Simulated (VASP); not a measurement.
# InP (R-3m) in VASP: a series of runs

InP is run at these levels: PBE; tasks: electric field gradients.

Program: VASP 6.6.1. These are calculated values, not measurements. Logs are shortened: lines on timing, memory, paths and dates and some standing lists are left out, and cuts for length are marked.

### Step 1. The cell of the first run

The structure is trigonal, space group R-3m (No. 166). The conventional cell has a = 4.098 Å, b = 4.098 Å, c = 9.593 Å, α = 90.00°, β = 90.00°, γ = 120.00°. Within 3.8 Å of In (site symmetry -3m) lie 6 P at 2.86 Å. P (site symmetry -3m) has 6 In at 2.86 Å within 3.8 Å.

### Step 2. Electric field gradients, PBE (equal xy, yz and zx shear strains of -3 %)

INCAR reads:

```
ALGO = Normal
EDIFF = 1E-8
ENCUT = 520
GGA = PE
ISIF = 2
ISMEAR = -1
LASPH = True
LCHARG = False
LEFG = True
LREAL = False
LWAVE = False
NBANDS = 16
NELM = 100
PREC = Accurate
SIGMA = 0.03
```

KPOINTS reads:

```
k-points
0
Gamma
  11 11 11
```

POSCAR reads:

```
InP
1.0
   -0.0856500000      2.8121750000      2.8121750000
    2.8121750000     -0.0856500000      2.8121750000
    2.8121750000      2.8121750000     -0.0856500000
In P
1 1
Direct
    0.0000000000      0.0000000000      0.0000000000
    0.5000000000      0.5000000000      0.5000000000
```

Potentials or basis: VASP PAW PBE potentials, release 64 (In_d, P).

The run is started by

```sh
$ cat potpaw_PBE.64/In_d/POTCAR potpaw_PBE.64/P/POTCAR > POTCAR
$ mpirun -np 1 vasp_std > vasp.out
```

OUTCAR:

```text
EDIFF = 1E-8
   ENCUT = 520
   GGA = PE
   ISIF = 2
   ISMEAR = -1
   LASPH = True
   LREAL = False
   NELM = 100
   PREC = Accurate

 ion  position               nearest neighbor table
   1  0.000  0.000  0.000-   2 2.86   2 2.86   2 2.86   2 2.86   2 2.86   2 2.86
   2  0.500  0.500  0.500-   1 2.86   1 2.86   1 2.86   1 2.86   1 2.86   1 2.86

  LATTYP: Found a trigonal (rhomboedric) cell.
 ALAT       =     3.9779382076
 COS(alpha) =     0.4693254694

  Lattice vectors:

 A1 = (  -0.0856500000,   2.8121750000,   2.8121750000)
 A2 = (   2.8121750000,  -0.0856500000,   2.8121750000)
 A3 = (   2.8121750000,   2.8121750000,  -0.0856500000)

Analysis of symmetry for initial positions (statically):
=====================================================================
 Subroutine PRICEL returns:
 Original cell was already a primitive cell.

 Routine SETGRP: Setting up the symmetry group for a
 trigonal (rhombohedral) supercell.

 Subroutine GETGRP returns: Found 12 space group operations
 (whereof 12 operations were pure point group operations)
 out of a pool of 12 trial point group operations.

The static configuration has the point symmetry D_3d.

Analysis of symmetry for dynamics (positions and initial velocities):
=====================================================================
 Subroutine PRICEL returns:
 Original cell was already a primitive cell.

 Routine SETGRP: Setting up the symmetry group for a
 trigonal (rhombohedral) supercell.

 Subroutine GETGRP returns: Found 12 space group operations
 (whereof 12 operations were pure point group operations)
 out of a pool of 12 trial point group operations.

The dynamic configuration has the point symmetry D_3d.

 Subroutine INISYM returns: Found 12 space group operations
 (whereof 12 operations are pure point group operations),
 and found     1 'primitive' translations

----------------------------------------------------------------------------------------

                                     Primitive cell

  volume of cell :      46.5106

  direct lattice vectors                    reciprocal lattice vectors
    -0.085650000  2.812175000  2.812175000    -0.169875007  0.175211394  0.175211394
     2.812175000 -0.085650000  2.812175000     0.175211394 -0.169875007  0.175211394
     2.812175000  2.812175000 -0.085650000     0.175211394  0.175211394 -0.169875007

  length of vectors
     3.977938208  3.977938208  3.977938208     0.300425670  0.300425670  0.300425670

  position of ions in fractional coordinates (direct lattice)
     0.000000000  0.000000000  0.000000000
     0.500000000  0.500000000  0.500000000

  ion indices of the primitive-cell ions
   primitive index   ion index
                 1           1
                 2           2

----------------------------------------------------------------------------------------

 KPOINTS: k-points

Automatic generation of k-mesh.
 Grid dimensions read from file:
 generate k-points for:   11   11   11

 Generating k-lattice:

  Cartesian coordinates                     Fractional coordinates (reciprocal lattice)
    -0.015443182  0.015928309  0.015928309     0.090909091  0.000000000  0.000000000
     0.015928309 -0.015443182  0.015928309     0.000000000  0.090909091  0.000000000
     0.015928309  0.015928309 -0.015443182     0.000000000  0.000000000  0.090909091

  Length of vectors
     0.027311425  0.027311425  0.027311425

  Shift w.r.t. Gamma in fractional coordinates (k-lattice)
     0.000000000  0.000000000  0.000000000

 Subroutine IBZKPT returns following result:
 ===========================================

 Found    146 irreducible k-points:

 Following reciprocal coordinates:
            Coordinates               Weight
  0.000000  0.000000  0.000000      1.000000
  0.090909 -0.000000 -0.000000      6.000000
  0.181818  0.000000  0.000000      6.000000
  0.272727 -0.000000 -0.000000      6.000000
  0.363636  0.000000  0.000000      6.000000
  0.454545  0.000000  0.000000      6.000000
[... 16 lines left out ...]
 -0.272727  0.181818  0.000000     12.000000
 -0.181818  0.181818  0.000000      6.000000
 [... further k-points ...]
   k-points           NKPTS =    146   k-points in BZ     NKDIM =    146   number of bands    NBANDS=     16
   number of dos      NEDOS =    301   number of ions     NIONS =      2
   total plane-waves  NPLWV =  27000
   dimension x,y,z NGX =    30 NGY =   30 NGZ =   30
   dimension x,y,z NGXF=    60 NGYF=   60 NGZF=   60
   ions per type =               1   1
   NGX,Y,Z   is equivalent  to a cutoff of  12.54, 12.54, 12.54 a.u.
   NGXF,Y,Z  is equivalent  to a cutoff of  25.08, 25.08, 25.08 a.u.
 SYSTEM =  unknown system
   PREC   = accura    normal or accurate (medium, high low for compatibility)
   ISTART =      0    job   : 0-new  1-cont  2-samecut
   ICHARG =      2    charge: 1-file 2-atom 10-const
   ISPIN  =      1    spin polarized calculation?
   LNONCOLLINEAR =      F non collinear calculations
   LSORBIT =      F    spin-orbit coupling
   LASPH  =      T    aspherical Exc in radial PAW
   ENCUT  =  520.0 eV  38.22 Ry    6.18 a.u.   7.40  7.40  7.40*2*pi/ulx,y,z
   NELM   =    100;   NELMIN=  2; NELMDL= -5     # of ELM steps
   EDIFF  = 0.1E-07   stopping-criterion for ELM
   LREAL  =      F    real-space projection
   EDIFFG = 0.1E-06   stopping-criterion for IOM
   NSW    =      0    number of steps for IOM
   IBRION =     -1    ionic relax: 0-MD 1-quasi-New 2-CG
   NFREE  =      0    steps in history (QN), initial steepest desc. (CG)
   ISIF   =      2    stress and relaxation
   ISYM   =      2    0-nonsym 1-usesym 2-fastsym
   POTIM  = 0.5000    time-step for ionic-motion
   TEBEG  =    0.0;   TEEND  =   0.0 temperature during run
   PSTRESS=    0.0 pullay stress
   NELECT =      18.0000    total number of electrons
   NUPDOWN=      -1.0000    fix difference up-down
   EMIN   =  10.00;   EMAX   =-10.00  energy-range for DOS
   EFERMI =   0.00;   METHOD = LEGACY
   ISMEAR =    -1;   SIGMA  =   0.03  broadening in eV -4-tet -1-fermi 0-gaus
   EFERMI_NEDOS =   21; number of points for ismear=-14 and -15
   IALGO  =     38    algorithm
   IMIX   =      4    mixing-type and parameters
     AMIX     =   0.40;   BMIX     =  1.00
     AMIX_MAG =   1.60;   BMIX_MAG =  1.00
  volume/ion in A,a.u.               =      23.26       156.93
  Fermi-wavevector in a.u.,A,eV,Ry     =   1.193022  2.254484 19.365177  1.423300
  Thomas-Fermi vector in A             =   2.329046
   LORBIT       =      0    0 simple, 1 ext, 2 COOP (PROOUT), +10 PAW based schemes
   GGA     = PE    functional components
   LHFCALC =     F    Hartree Fock is set to
   AEXX    =    0.0000 exact exchange contribution
   IVDW    =     0    specifies the selected vdW correction
   LEPSILON=     F    determine dielectric tensor
   LRPA    =     F    only Hartree local field effects (RPA)
 non-spin polarized calculation
  energy-cutoff  :      520.00
  volume of cell :       46.51
 maximum number of plane-waves:      1275
 NGX is ok and might be reduce to    30

 number of electron      18.0000001 magnetization

 Free energy of the ion-electron system (eV)
  ---------------------------------------------------
  ext. energy  EPLUGINS =         0.00000000
  ---------------------------------------------------
  free energy    TOTEN  =        -7.83770884 eV

  energy without entropy =       -7.83493380  energy(sigma->0) =       -7.83632132

 E-fermi :   5.9694     XC(G=0):  -9.9820

 val. band max:        5.9564386802   @ k =   0.3636   0.0000   0.0000
 cond. band min:       5.9808514339   @ k =   0.4545   0.3636   0.3636
 fundamental gap:      0.0244127537
 Fermi energy:         5.9694440210

 k-point     1 :       0.0000    0.0000    0.0000
  band No.  band energies     occupation
      1      -8.1551      2.00000
      2      -8.1551      2.00000
      3      -8.1359      2.00000
      4      -8.1307      2.00000
      5      -8.1307      2.00000
      6      -5.4021      2.00000
[... 8 lines left out ...]
     15      13.9168      0.00000
     16      13.9168      0.00000

 k-point     2 :       0.0909   -0.0000   -0.0000
  band No.  band energies     occupation
      1      -8.1589      2.00000
      2      -8.1553      2.00000
      3      -8.1329      2.00000
      4      -8.1314      2.00000
      5      -8.1265      2.00000
      6      -5.3120      2.00000
[... 8 lines left out ...]
     15      13.8092      0.00000
     16      14.0513      0.00000
[... 387 lines left out ...]
      5      -8.0943      2.00000
      6      -4.0056      2.00000
[... 8 lines left out ...]
     15      15.9316      0.00000
     16      17.4347      0.00000

 k-point    24 :      -0.1818    0.1818    0.0000
  band No.  band energies     occupation
      1      -8.1865      2.00000
      2      -8.1727      2.00000
      3      -8.1286      2.00000
      4      -8.1118      2.00000
      5      -8.0984      2.00000
      6      -4.4826      2.00000
[... 8 lines left out ...]
     15      15.7842      0.00000
     16      16.4712      0.00000

 [... further k-points ...]
[... 5 lines left out ...]
  --------------------------------------------------------------------------------------
  -------------------------------------------------------------------------------------
  Total       -1.5487858     -1.5487858     -1.5487858      0.2307925      0.2307925      0.2307925
  in kB      -53.3518876    -53.3518876    -53.3518876      7.9502376      7.9502376      7.9502376
  external PRESSURE =     -53.3518876 kB  Pullay stress =       0.0000000 kB

 VOLUME and BASIS-vectors are now :
 -----------------------------------------------------------------------------
  energy-cutoff  :      520.00
  volume of cell :       46.51
      direct lattice vectors                 reciprocal lattice vectors
    -0.085650000  2.812175000  2.812175000    -0.169875007  0.175211394  0.175211394
     2.812175000 -0.085650000  2.812175000     0.175211394 -0.169875007  0.175211394
     2.812175000  2.812175000 -0.085650000     0.175211394  0.175211394 -0.169875007

 POSITION                                       TOTAL-FORCE (eV/Angst)
 -----------------------------------------------------------------------------------
      0.00000      0.00000      0.00000         0.000000     -0.000000      0.000000
      2.76935      2.76935      2.76935        -0.000000      0.000000     -0.000000
 -----------------------------------------------------------------------------------
    total drift:                               -0.000000      0.000000      0.000000

  FREE ENERGIE OF THE ION-ELECTRON SYSTEM (eV)
  ---------------------------------------------------
  free  energy   TOTEN  =        -7.8377088400 eV

  energy  without entropy=       -7.8349337956  energy(sigma->0) =       -7.83632132

 Electric field gradients (V/A^2)
---------------------------------------------------------------------
 ion       V_xx      V_yy      V_zz      V_xy      V_xz      V_yz
---------------------------------------------------------------------
   1       0.000     0.000     0.000     6.059     6.059     6.059
   2      -0.000     0.000     0.000     1.031     1.031     1.031
---------------------------------------------------------------------

 Electric field gradients after diagonalization (V/A^2)
 (convention: |V_zz| > |V_xx| > |V_yy|)
----------------------------------------------------------------------
 ion       V_xx      V_yy      V_zz     asymmetry (V_yy - V_xx)/ V_zz
----------------------------------------------------------------------
   1      -6.059    -6.059    12.117       0.000
   2      -1.031    -1.031     2.062       0.000
----------------------------------------------------------------------

           NMR quadrupolar parameters

 Cq : quadrupolar parameter    Cq=e*Q*V_zz/h
 eta: asymmetry parameters     (V_yy - V_xx)/ V_zz
 Q  : nuclear electric quadrupole moment in mb (millibarn)
----------------------------------------------------------------------
 ion       Cq(MHz)       eta       Q (mb)
----------------------------------------------------------------------
   1       0.029       0.000       1.000
   2       0.005       0.000       1.000
----------------------------------------------------------------------
```

Wall time 48 s (1 thread of Intel Xeon 6975P-C (Granite Rapids), shared host); peak memory 0.24 GiB.

What came out:

- Free energy: -7.8377 eV
- Pressure: -5.3 GPa
- Band gap on the k mesh: zero (bands 9 and 10 overlap by 2.19 eV)
- Largest electric field gradient by atom: In +12.1; P +2.1 V/Å²

Electric field gradients, principal values (V/Å²):
```
atom   least  middle  greatest (by size)
1 In  -6.059  -6.059              12.117
 2 P  -1.031  -1.031               2.062
```

Caveat: the cell differs from its parent crystal (equal xy, yz and zx shear strains of -3 %); the cell stands under tension; without QUAD_EFG the Cq values of the log hold for a quadrupole moment of 1 mb, not for the nuclei; spin-orbit coupling is left out, which moves the levels of the heavy elements.

(Continued in part 2 of 2.)

The gap in the log of VASP goes by the Fermi energy; the results here count the filled bands.